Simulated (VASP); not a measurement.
# Na2MgFeF7 (P1) in VASP: single point with LDA

Aim: the single point of Na2MgFeF7 with LDA.

Everything below comes from runs of VASP 6.6.1. Logs are shortened: lines on timing, memory, paths and dates and some standing lists are left out, and cuts for length are marked.

### 1 The cell of the first run

The typed cell holds 22 atoms: a = 7.467 Å, b = 7.467 Å, c = 7.467 Å, α = 121.02°, β = 90.16°, γ = 118.81°.

### 2 Single point, LDA, collinear spin, ferromagnetic start

INCAR

```
SYSTEM = Na2MgFeF7
PREC     = Accurate       ! precision mode
ENCUT    = 520            ! plane-wave cutoff, eV
EDIFF    = 1E-7           ! SCF threshold, eV
ISMEAR   = -1             ! smearing method
SIGMA    = 0.05           ! smearing width, eV
LREAL    = Auto         
LASPH    = .TRUE.         ! aspherical terms in the spheres
NELM     = 150            ! most SCF steps
ALGO     = Normal         ! electronic algorithm
ISIF     = 2              ! what is computed and relaxed
LWAVE    = .FALSE.        ! write WAVECAR
LCHARG   = .FALSE.        ! write CHGCAR
ISPIN    = 2              ! spin polarisation
MAGMOM   = 0 0 0 0 0 0 2.5 2.5 0 0 0 0 0 0 0 0 0 0 0 0 0 0 ! initial moments
LORBIT   = 11             ! projections on sites
LMAXMIX  = 4              ! l up to which the mixer works
NBANDS   = 94             ! bands
```

KPOINTS

```
regular mesh
0
G
  2 2 2
  0 0 0
```

POSCAR

```
Na2MgFeF7
1.0
   -3.6762360000      5.2727410000      3.8007830000
    3.6762360000     -5.2727410000      3.8007830000
    3.6762360000      5.2727410000     -3.8007830000
Na Mg Fe F
4 2 2 14
Direct
   -0.0151963170      0.0560332117      0.1266086949
    0.5098144766      0.0321880913      0.5457123298
    0.0153805164      0.6286937273      0.0880835438
   -0.0904831925      0.0747922177      0.6347276363
    0.4904828415      0.0636479411      0.0416311213
    0.4746489226      0.5344700495      0.5231664724
    0.4961602038      0.5432090287      0.0439953845
   -0.0426691152      0.5425586189      0.5307778759
    0.8081843796      0.7768085166      0.1715736087
    0.0886895420      0.7566378920      0.4419368695
    0.5497776302      0.7168765470      0.3618932372
    0.7747305655      0.2680357243      0.2248032543
    0.7810425945      0.6840763515      0.6112422580
    0.5708761242      0.3282986442      0.9939710249
    0.4515396930      0.8401704476      0.1221090347
    0.1405612325      0.4117787283      0.4366532720
    0.1749243205      0.8668535158      0.8540270491
    0.4224115573      0.3942799298      0.7069509416
    0.5685827353      0.9011272079      0.7632502479
    0.1853204459      0.3354607825      0.9669261412
    0.8552339183      0.3564237628      0.6544040836
    0.4042035749      0.2365874323      0.2714723694
```

Potentials or basis: VASP PAW LDA potentials, release 64 (Na_pv, Mg, Fe, F).

Started as:

```sh
> cat potpaw_LDA.64/Na_pv/POTCAR potpaw_LDA.64/Mg/POTCAR potpaw_LDA.64/Fe/POTCAR potpaw_LDA.64/F/POTCAR > POTCAR
> mpirun -np 1 vasp_std > vasp.out
```

OUTCAR:

```text
SYSTEM = Na2MgFeF7
   PREC = Accurate
   ENCUT = 520
   EDIFF = 1E-7
   ISMEAR = -1
   LREAL = Auto
   LASPH = .TRUE.
   NELM = 150
   ISIF = 2
   ISPIN = 2
   LORBIT = 11

 ion  position               nearest neighbor table
   1  0.985  0.056  0.127-   9 2.07  16 2.11
   2  0.510  0.032  0.546-  11 2.21  21 2.26
   3  0.015  0.629  0.088-   9 2.22  10 2.25
   4  0.910  0.075  0.635-  21 2.26  20 2.31
   5  0.490  0.064  0.042-  12 1.85  22 1.88  15 1.95  14 1.99  17 2.05  19 2.06   6 3.56
   6  0.475  0.534  0.523-  22 1.82  13 1.92  18 2.05  19 2.07  11 2.14  16 2.16   5 3.56
   7  0.496  0.543  0.044-  14 1.81  20 1.93   9 1.93  11 1.95  18 2.10  15 2.18
   8  0.957  0.543  0.531-  10 1.88  21 1.92  12 1.93  13 1.98  16 1.98  17 2.12
   9  0.808  0.777  0.172-   7 1.93   1 2.07   3 2.22
  10  0.089  0.757  0.442-   8 1.88   3 2.25
  11  0.550  0.717  0.362-   7 1.95   6 2.14   2 2.21
  12  0.775  0.268  0.225-   5 1.85   8 1.93
  13  0.781  0.684  0.611-   6 1.92   8 1.98
  14  0.571  0.328  0.994-   7 1.81   5 1.99
  15  0.452  0.840  0.122-   5 1.95   7 2.18
  16  0.141  0.412  0.437-   8 1.98   1 2.11   6 2.16
  17  0.175  0.867  0.854-   5 2.05   8 2.12
  18  0.422  0.394  0.707-   6 2.05   7 2.10
  19  0.569  0.901  0.763-   5 2.06   6 2.07
  20  0.185  0.335  0.967-   7 1.93   4 2.31
  21  0.855  0.356  0.654-   8 1.92   4 2.26   2 2.26
  22  0.404  0.237  0.271-   6 1.82   5 1.88

  LATTYP: Found a body centered orthorhombic cell.
 ALAT       =     7.3524720000
 B/A-ratio  =     1.0338789457
 C/A-ratio  =     1.4342770704

  Lattice vectors:

 A1 = (   3.6762360000,  -5.2727410000,  -3.8007830000)
 A2 = (  -3.6762360000,  -5.2727410000,   3.8007830000)
 A3 = (  -3.6762360000,   5.2727410000,  -3.8007830000)

Analysis of symmetry for initial positions (statically):
=====================================================================
 Subroutine PRICEL returns:
 Original cell was already a primitive cell.

 Routine SETGRP: Setting up the symmetry group for a
 body centered orthorhombic supercell.

 Subroutine GETGRP returns: Found  1 space group operations
 (whereof  1 operations were pure point group operations)
 out of a pool of  8 trial point group operations.

The static configuration has the point symmetry C_1 .

Analysis of symmetry for dynamics (positions and initial velocities):
=====================================================================
 Subroutine PRICEL returns:
 Original cell was already a primitive cell.

 Routine SETGRP: Setting up the symmetry group for a
 body centered orthorhombic supercell.

 Subroutine GETGRP returns: Found  1 space group operations
 (whereof  1 operations were pure point group operations)
 out of a pool of  8 trial point group operations.

The dynamic configuration has the point symmetry C_1 .

Analysis of structural, dynamic, and magnetic symmetry:
=====================================================================
 Subroutine PRICEL returns:
 Original cell was already a primitive cell.

 Routine SETGRP: Setting up the symmetry group for a
 body centered orthorhombic supercell.

 Subroutine GETGRP returns: Found  1 space group operations
 (whereof  1 operations were pure point group operations)
 out of a pool of  8 trial point group operations.

The overall configuration has the point symmetry C_1 .

 Subroutine INISYM returns: Found  1 space group operations
 (whereof  1 operations are pure point group operations),
 and found     1 'primitive' translations

----------------------------------------------------------------------------------------

                                     Primitive cell

  volume of cell :     294.6951

  direct lattice vectors                    reciprocal lattice vectors
    -3.676236000  5.272741000  3.800783000     0.000000000  0.094827339  0.131551841
     3.676236000 -5.272741000  3.800783000     0.136008678  0.000000000  0.131551841
     3.676236000  5.272741000 -3.800783000     0.136008678  0.094827339  0.000000000

[... 89 lines left out ...]
   number of dos      NEDOS =    301   number of ions     NIONS =     22
   total plane-waves  NPLWV = 175616
   dimension x,y,z NGX =    56 NGY =   56 NGZ =   56
   dimension x,y,z NGXF=   112 NGYF=  112 NGZF=  112
   ions per type =               4   2   2  14
   NGX,Y,Z   is equivalent  to a cutoff of  12.47, 12.47, 12.47 a.u.
   NGXF,Y,Z  is equivalent  to a cutoff of  24.93, 24.93, 24.93 a.u.
 SYSTEM =  Na2MgFeF7
   PREC   = accura    normal or accurate (medium, high low for compatibility)
   ISTART =      0    job   : 0-new  1-cont  2-samecut
   ICHARG =      2    charge: 1-file 2-atom 10-const
   ISPIN  =      2    spin polarized calculation?
   LNONCOLLINEAR =      F non collinear calculations
   LSORBIT =      F    spin-orbit coupling
   LASPH  =      T    aspherical Exc in radial PAW
   ENCUT  =  520.0 eV  38.22 Ry    6.18 a.u.  13.88 13.88 13.88*2*pi/ulx,y,z
   NELM   =    150;   NELMIN=  2; NELMDL= -5     # of ELM steps
   EDIFF  = 0.1E-06   stopping-criterion for ELM
   LREAL  =      T    real-space projection
   EDIFFG = 0.1E-05   stopping-criterion for IOM
   NSW    =      0    number of steps for IOM
   IBRION =     -1    ionic relax: 0-MD 1-quasi-New 2-CG
   NFREE  =      0    steps in history (QN), initial steepest desc. (CG)
   ISIF   =      2    stress and relaxation
   ISYM   =      2    0-nonsym 1-usesym 2-fastsym
   POTIM  = 0.5000    time-step for ionic-motion
   TEBEG  =    0.0;   TEEND  =   0.0 temperature during run
   PSTRESS=    0.0 pullay stress
   NELECT =     146.0000    total number of electrons
   NUPDOWN=      -1.0000    fix difference up-down
   EMIN   =  10.00;   EMAX   =-10.00  energy-range for DOS
   EFERMI =   0.00;   METHOD = LEGACY
   ISMEAR =    -1;   SIGMA  =   0.05  broadening in eV -4-tet -1-fermi 0-gaus
   EFERMI_NEDOS =   21; number of points for ismear=-14 and -15
   IALGO  =     38    algorithm
   IMIX   =      4    mixing-type and parameters
     AMIX     =   0.40;   BMIX     =  1.00
     AMIX_MAG =   1.60;   BMIX_MAG =  1.00
  volume/ion in A,a.u.               =      13.40        90.40
  Fermi-wavevector in a.u.,A,eV,Ry     =   1.295393  2.447937 22.831155  1.678043
  Thomas-Fermi vector in A             =   2.426915
   LORBIT       =     11    0 simple, 1 ext, 2 COOP (PROOUT), +10 PAW based schemes
   GGA     = CA    functional components
   LHFCALC =     F    Hartree Fock is set to
   AEXX    =    0.0000 exact exchange contribution
   IVDW    =     0    specifies the selected vdW correction
   LEPSILON=     F    determine dielectric tensor
   LRPA    =     F    only Hartree local field effects (RPA)
 spin polarized calculation
  energy-cutoff  :      520.00
  volume of cell :      294.70
 maximum number of plane-waves:      7968
 NGX is ok and might be reduce to    56

 number of electron     145.9999997 magnetization      10.0004714

 number of electron     145.9999997 magnetization       9.9997168

 Free energy of the ion-electron system (eV)
  ---------------------------------------------------
  ext. energy  EPLUGINS =         0.00000000
  ---------------------------------------------------
  free energy    TOTEN  =      -119.15933970 eV

  energy without entropy =     -119.15925782  energy(sigma->0) =     -119.15929876

 E-fermi :  -0.6665     XC(G=0):  -9.5546

 val. band max:       -1.1083669896   @ k =   0.5000   0.5000   0.5000
 cond. band min:      -0.1849119480   @ k =   0.0000   0.0000   0.0000
 fundamental gap:      0.9234550415
 Fermi energy:        -0.6664761907

 spin component 1

 k-point     1 :       0.0000    0.0000    0.0000
  band No.  band energies     occupation
      1     -23.3283      1.00000
      2     -22.9847      1.00000
      3     -22.9151      1.00000
      4     -22.8784      1.00000
      5     -22.7275      1.00000
      6     -22.5880      1.00000
[... 693 lines left out ...]
     84       6.8116      0.00000
     85       8.7580      0.00000
 Fermi energy:        -0.6664761907

 spin component 2

 k-point     1 :       0.0000    0.0000    0.0000
  band No.  band energies     occupation
      1     -23.0549      1.00000
      2     -22.8282      1.00000
      3     -22.7562      1.00000
      4     -22.7127      1.00000
      5     -22.6069      1.00000
      6     -22.5164      1.00000
[... 693 lines left out ...]
     84       7.1255      0.00000
     85       8.8775      0.00000
 [bands above 85 left out]

------------------------ aborting loop because EDIFF is reached ----------------------------------------

  FORCE on cell =-STRESS in cart. coord.  units (eV):
  Direction    XX          YY          ZZ          XY          YZ          ZX
  --------------------------------------------------------------------------------------
  -------------------------------------------------------------------------------------
  Total      -10.6191822    -11.0401098     -7.6465401     -1.1895060     -0.3306952      0.8895833
  in kB      -57.7336171    -60.0220862    -41.5721669     -6.4670218     -1.7979002      4.8364232
  external PRESSURE =     -53.1092901 kB  Pullay stress =       0.0000000 kB

 VOLUME and BASIS-vectors are now :
 -----------------------------------------------------------------------------
  energy-cutoff  :      520.00
  volume of cell :      294.70
      direct lattice vectors                 reciprocal lattice vectors
    -3.676236000  5.272741000  3.800783000     0.000000000  0.094827339  0.131551841
     3.676236000 -5.272741000  3.800783000     0.136008678  0.000000000  0.131551841
     3.676236000  5.272741000 -3.800783000     0.136008678  0.094827339  0.000000000

 POSITION                                       TOTAL-FORCE (eV/Angst)
 -----------------------------------------------------------------------------------
     -2.94894      5.56474      3.47478        -0.354071     -0.550624      0.816340
      0.25030      5.39580     -0.01410         0.322644     -0.456752     -0.390779
      2.57850     -2.76940      2.11320        -0.183650      0.195757     -0.033174
     -0.73524      7.74804      1.32868        -0.502234      0.464616     -0.073593
     -1.41610      2.47010      1.94790        -1.002309     -0.975939     -0.636962
      2.14320      2.44310      1.84700         1.579999     -0.286731     -0.040665
[... 14 lines left out ...]
      0.57200      6.08060      2.11800         0.089361      0.064493     -0.239239
      0.38180      2.31520      1.40370        -0.127687     -0.146512     -0.634844
 -----------------------------------------------------------------------------------
    total drift:                                0.000440     -0.006990      0.000580

  FREE ENERGIE OF THE ION-ELECTRON SYSTEM (eV)
  ---------------------------------------------------
  free  energy   TOTEN  =      -119.1593396974 eV

  energy  without entropy=     -119.1592578189  energy(sigma->0) =     -119.15929876

 total charge

# of ion       s       p       d       tot
------------------------------------------
    1        0.044   5.987   0.000   6.031
    2        0.036   5.976   0.000   6.012
    3        0.032   5.971   0.000   6.002
    4        0.033   5.972   0.000   6.005
    5        0.140   0.186   0.091   0.417
    6        0.132   0.166   0.078   0.375
[... 14 lines left out ...]
   21        1.725   4.340   0.000   6.065
   22        1.724   4.411   0.000   6.135
--------------------------------------------------
tot         25.269  86.142  11.774 123.185

 magnetization (x)

# of ion       s       p       d       tot
------------------------------------------
    1        0.001   0.001   0.000   0.002
    2        0.001   0.001   0.000   0.001
    3        0.001   0.001   0.000   0.002
    4        0.001   0.001   0.000   0.002
    5        0.002   0.003   0.002   0.006
    6        0.001   0.002   0.001   0.004
[... 14 lines left out ...]
   21        0.003   0.106   0.000   0.109
   22        0.000   0.005   0.000   0.005
--------------------------------------------------
tot          0.070   1.390   8.172   9.633
```

Run time: 31 min. Hardware: 1 thread of Intel Xeon Platinum 8488C (Sapphire Rapids), shared host; peak memory 0.55 GiB.

What came out:

```
Free energy                                           : -119.1593 eV
Pressure                                              : -5.3 GPa
Largest force                                         : 2.131 eV/Å
Band gap on the k mesh                                : 0.92 eV (least direct gap 0.93 eV)
Net moment                                            : 10.00 μB per cell
Site moments                                          : Na +0.00; Mg +0.01, +0.00; Fe +4.11, +4.12; F +0.11, +0.16, +0.12, +0.10, +0.06, +0.09, +0.01, +0.15 (each value once) μB
Valence electrons inside the program's atomic spheres : Na 6.03, 6.01, 6.00 (each value once); Mg 0.42, 0.38; Fe 6.66, 6.65; F 6.08, 6.05, 6.10, 6.09, 6.06, 6.07, 6.04, 6.13 (each value once)
```

Forces on the atoms (eV/Å):
```
Na  -0.354 -0.551  0.816
Na   0.323 -0.457 -0.391
Na  -0.184  0.196 -0.033
Na  -0.502  0.465 -0.074
Mg  -1.002 -0.976 -0.637
Mg   1.580 -0.287 -0.041
Fe   0.923 -1.920 -0.052
Fe   0.708  0.228  1.048
F   -0.163 -0.372  0.536
F   -0.218  0.155  0.354
F   -0.076  0.081 -0.731
F    0.332  0.902  0.647
F   -0.388  0.556  0.001
F   -1.075  0.357 -0.374
F   -0.654  0.353 -0.513
F    0.532  0.591  0.460
F   -0.766  0.074 -0.570
F    0.729  0.440  0.425
F    0.127  0.039 -0.309
F    0.168  0.207  0.311
F    0.089  0.064 -0.239
F   -0.128 -0.147 -0.635
```

Caveat: the k points lie up to 0.52 Å⁻¹ apart; the atoms stand as in a frame of molecular dynamics; the run started ferromagnetic, and an antiferromagnetic order may lie lower in energy; forces of over 1 eV/Å act on the atoms, so gaps and moduli don't describe the material at rest.
